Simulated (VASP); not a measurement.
# Rb (P6_3/mmc) in VASP: a series of runs, part 2 of 2

VASP 6.6.1.

**3. Single point, LDA**

This run uses another cell than the first one, of 99.37 Å³/atom.

INCAR

```
  PREC = Accurate
  ENCUT = 500
  EDIFF = 1E-6
  ISMEAR = -1
  SIGMA = 0.05
  LREAL = False
  LASPH = True
  NELM = 120
  ALGO = Normal
  ISIF = 2
  LWAVE = False
  LCHARG = True
  LELF = True
  LVHAR = True
  NBANDS = 16
  GGA_COMPAT = False
```

KPOINTS

```
Automatic mesh
0
Gamma
  5 5 3
```

POSCAR

```
Rb
1.0
    5.1716350372      0.0000000000      0.0000000000
   -2.5858175186      4.4787673168      0.0000000000
    0.0000000000      0.0000000000      8.5804769749
Rb
2
Direct
    0.3333333333      0.6666666667      0.2500000000
    0.6666666667      0.3333333333      0.7500000000
```

Potentials or basis: VASP PAW LDA potentials, release 64 (Rb_sv).

Started as:

```console
$ cat potpaw_LDA.64/Rb_sv/POTCAR > POTCAR
$ mpirun -np 1 vasp_std > vasp.out
```

OUTCAR:

```text
PREC = Accurate
   ENCUT = 500
   EDIFF = 1E-6
   ISMEAR = -1
   LREAL = False
   LASPH = True
   NELM = 120
   ISIF = 2

 ion  position               nearest neighbor table
   1  0.333  0.667  0.250-   2 5.23   2 5.23   2 5.23   2 5.23   2 5.23   2 5.23
   2  0.667  0.333  0.750-   1 5.23   1 5.23   1 5.23   1 5.23   1 5.23   1 5.23

  LATTYP: Found a hexagonal cell.
 ALAT       =     5.1716350372
 C/A-ratio  =     1.6591420147

  Lattice vectors:

 A1 = (   5.1716350372,   0.0000000000,   0.0000000000)
 A2 = (  -2.5858175186,   4.4787673168,   0.0000000000)
 A3 = (   0.0000000000,   0.0000000000,   8.5804769749)

Analysis of symmetry for initial positions (statically):
=====================================================================
 Subroutine PRICEL returns:
 Original cell was already a primitive cell.

 Routine SETGRP: Setting up the symmetry group for a
 hexagonal supercell.

 Subroutine GETGRP returns: Found 24 space group operations
 (whereof 12 operations were pure point group operations)
 out of a pool of 24 trial point group operations.

The static configuration has the point symmetry D_3d.
 The point group associated with its full space group is D_6h.

Analysis of symmetry for dynamics (positions and initial velocities):
=====================================================================
 Subroutine PRICEL returns:
 Original cell was already a primitive cell.

 Routine SETGRP: Setting up the symmetry group for a
 hexagonal supercell.

 Subroutine GETGRP returns: Found 24 space group operations
 (whereof 12 operations were pure point group operations)
 out of a pool of 24 trial point group operations.

The dynamic configuration has the point symmetry D_3d.
 The point group associated with its full space group is D_6h.

 Subroutine INISYM returns: Found 24 space group operations
 (whereof 12 operations are pure point group operations),
 and found     1 'primitive' translations

----------------------------------------------------------------------------------------

                                     Primitive cell

  volume of cell :     198.7457

  direct lattice vectors                    reciprocal lattice vectors
     5.171635037  0.000000000  0.000000000     0.193362446  0.111637860  0.000000000
    -2.585817519  4.478767317  0.000000000     0.000000000  0.223275721  0.000000000
     0.000000000  0.000000000  8.580476975     0.000000000  0.000000000  0.116543638

  length of vectors
     5.171635037  5.171635033  8.580476975     0.223275720  0.223275721  0.116543638

  position of ions in fractional coordinates (direct lattice)
     0.333333333  0.666666667  0.250000000
     0.666666667  0.333333333  0.750000000

  ion indices of the primitive-cell ions
   primitive index   ion index
                 1           1
                 2           2

----------------------------------------------------------------------------------------

 KPOINTS: Automatic mesh

Automatic generation of k-mesh.
 Grid dimensions read from file:
 generate k-points for:    5    5    3

 Generating k-lattice:

  Cartesian coordinates                     Fractional coordinates (reciprocal lattice)
     0.038672489  0.022327572  0.000000000     0.200000000  0.000000000  0.000000000
     0.000000000  0.044655144  0.000000000     0.000000000  0.200000000  0.000000000
     0.000000000  0.000000000  0.038847879     0.000000000  0.000000000  0.333333333

  Length of vectors
     0.044655144  0.044655144  0.038847879

  Shift w.r.t. Gamma in fractional coordinates (k-lattice)
     0.000000000  0.000000000  0.000000000

 Subroutine IBZKPT returns following result:
 ===========================================

 Found     10 irreducible k-points:

 Following reciprocal coordinates:
            Coordinates               Weight
  0.000000  0.000000  0.000000      1.000000
  0.200000  0.000000  0.000000      6.000000
  0.400000  0.000000  0.000000      6.000000
  0.200000  0.200000  0.000000      6.000000
  0.400000  0.200000  0.000000      6.000000
  0.000000  0.000000  0.333333      2.000000
  0.200000  0.000000  0.333333     12.000000
  0.400000  0.000000  0.333333     12.000000
  0.200000  0.200000  0.333333     12.000000
  0.400000  0.200000  0.333333     12.000000
   k-points           NKPTS =     10   k-points in BZ     NKDIM =     10   number of bands    NBANDS=     16
   number of dos      NEDOS =    301   number of ions     NIONS =      2
   total plane-waves  NPLWV = 102400
   dimension x,y,z NGX =    40 NGY =   40 NGZ =   64
   dimension x,y,z NGXF=    80 NGYF=   80 NGZF=  128
   ions per type =               2
   NGX,Y,Z   is equivalent  to a cutoff of  12.86, 12.86, 12.40 a.u.
   NGXF,Y,Z  is equivalent  to a cutoff of  25.72, 25.72, 24.80 a.u.
 SYSTEM =  unknown system
   PREC   = accura    normal or accurate (medium, high low for compatibility)
   ISTART =      0    job   : 0-new  1-cont  2-samecut
   ICHARG =      2    charge: 1-file 2-atom 10-const
   ISPIN  =      1    spin polarized calculation?
   LNONCOLLINEAR =      F non collinear calculations
   LSORBIT =      F    spin-orbit coupling
   LASPH  =      T    aspherical Exc in radial PAW
   ENCUT  =  500.0 eV  36.75 Ry    6.06 a.u.   9.43  9.43 15.64*2*pi/ulx,y,z
   NELM   =    120;   NELMIN=  2; NELMDL= -5     # of ELM steps
   EDIFF  = 0.1E-05   stopping-criterion for ELM
   LREAL  =      F    real-space projection
   EDIFFG = 0.1E-04   stopping-criterion for IOM
   NSW    =      0    number of steps for IOM
   IBRION =     -1    ionic relax: 0-MD 1-quasi-New 2-CG
   NFREE  =      0    steps in history (QN), initial steepest desc. (CG)
   ISIF   =      2    stress and relaxation
   ISYM   =      2    0-nonsym 1-usesym 2-fastsym
   POTIM  = 0.5000    time-step for ionic-motion
   TEBEG  =    0.0;   TEEND  =   0.0 temperature during run
   PSTRESS=    0.0 pullay stress
   NELECT =      18.0000    total number of electrons
   NUPDOWN=      -1.0000    fix difference up-down
   EMIN   =  10.00;   EMAX   =-10.00  energy-range for DOS
   EFERMI =   0.00;   METHOD = LEGACY
   ISMEAR =    -1;   SIGMA  =   0.05  broadening in eV -4-tet -1-fermi 0-gaus
   EFERMI_NEDOS =   21; number of points for ismear=-14 and -15
   IALGO  =     38    algorithm
   IMIX   =      4    mixing-type and parameters
     AMIX     =   0.40;   BMIX     =  1.00
     AMIX_MAG =   1.60;   BMIX_MAG =  1.00
  volume/ion in A,a.u.               =      99.37       670.60
  Fermi-wavevector in a.u.,A,eV,Ry     =   0.735190  1.389308  7.354013  0.540505
  Thomas-Fermi vector in A             =   1.828327
   LORBIT       =      0    0 simple, 1 ext, 2 COOP (PROOUT), +10 PAW based schemes
   GGA     = CA    functional components
   LHFCALC =     F    Hartree Fock is set to
   AEXX    =    0.0000 exact exchange contribution
   IVDW    =     0    specifies the selected vdW correction
   LEPSILON=     F    determine dielectric tensor
   LRPA    =     F    only Hartree local field effects (RPA)
 non-spin polarized calculation
  energy-cutoff  :      500.00
  volume of cell :      198.75
 maximum number of plane-waves:      5083
 NGX is ok and might be reduce to    40

 number of electron      18.0000000 magnetization

 Free energy of the ion-electron system (eV)
  ---------------------------------------------------
  ext. energy  EPLUGINS =         0.00000000
  ---------------------------------------------------
  free energy    TOTEN  =        -2.07372880 eV

  energy without entropy =       -2.06234827  energy(sigma->0) =       -2.06803854

 E-fermi :  -0.3043     XC(G=0):  -5.4561

 val. band max:       -0.3300187429   @ k =   0.0000   0.0000   0.0000
 cond. band min:      -0.2548892324   @ k =   0.2000   0.2000   0.3333
 fundamental gap:      0.0751295105
 Fermi energy:        -0.3043029916

 k-point     1 :       0.0000    0.0000    0.0000
  band No.  band energies     occupation
      1     -29.2323      2.00000
      2     -29.2300      2.00000
      3     -13.4093      2.00000
      4     -13.3492      2.00000
      5     -13.3492      2.00000
      6     -13.3415      2.00000
[... 8 lines left out ...]
     15       3.3141      0.00000
     16       3.3141      0.00000
[... 153 lines left out ...]
 k-point    10 :       0.4000    0.2000    0.3333
  band No.  band energies     occupation
      1     -29.2293      2.00000
      2     -29.2291      2.00000
      3     -13.4033      2.00000
      4     -13.3987      2.00000
      5     -13.3783      2.00000
      6     -13.3702      2.00000
[... 8 lines left out ...]
     15       2.6387      0.00000
     16       3.2184      0.00000

------------------------ aborting loop because EDIFF is reached ----------------------------------------

  FORCE on cell =-STRESS in cart. coord.  units (eV):
  Direction    XX          YY          ZZ          XY          YZ          ZX
  --------------------------------------------------------------------------------------
  -------------------------------------------------------------------------------------
  Total       -0.6960388     -0.6960388     -0.7250403      0.0000000      0.0000000      0.0000000
  in kB       -5.6110774     -5.6110774     -5.8448712      0.0000000      0.0000000      0.0000000
  external PRESSURE =      -5.6890086 kB  Pullay stress =       0.0000000 kB

 VOLUME and BASIS-vectors are now :
 -----------------------------------------------------------------------------
  energy-cutoff  :      500.00
  volume of cell :      198.75
      direct lattice vectors                 reciprocal lattice vectors
     5.171635037  0.000000000  0.000000000     0.193362446  0.111637860  0.000000000
    -2.585817519  4.478767317  0.000000000     0.000000000  0.223275721  0.000000000
     0.000000000  0.000000000  8.580476975     0.000000000  0.000000000  0.116543638

 POSITION                                       TOTAL-FORCE (eV/Angst)
 -----------------------------------------------------------------------------------
     -0.00000      2.98584      2.14512         0.000000      0.000000      0.000000
      2.58582      1.49292      6.43536        -0.000000     -0.000000      0.000000
 -----------------------------------------------------------------------------------
    total drift:                               -0.000000      0.000000     -0.000000

  FREE ENERGIE OF THE ION-ELECTRON SYSTEM (eV)
  ---------------------------------------------------
  free  energy   TOTEN  =        -2.0737287982 eV

  energy  without entropy=       -2.0623482726  energy(sigma->0) =       -2.06803854
```

It took 38 s on 1 thread of Intel Xeon 8481C, shared host; peak memory 0.24 GiB.

Results:

```
Free energy            : -2.0737 eV
Pressure               : -0.6 GPa
Band gap on the k mesh : zero (bands 9 and 10 overlap by 1.33 eV)
```

Levels at points of the mesh, in eV from the Fermi level:
```tsv
k point	band 7	band 8	band 9	band 10	band 11	band 12
(0.00, 0.00, 0.00)	-13.04	-13.04	-1.95	-0.03	0.55	3.25
```

The gap in the log of VASP goes by the Fermi energy; the results here count the filled bands.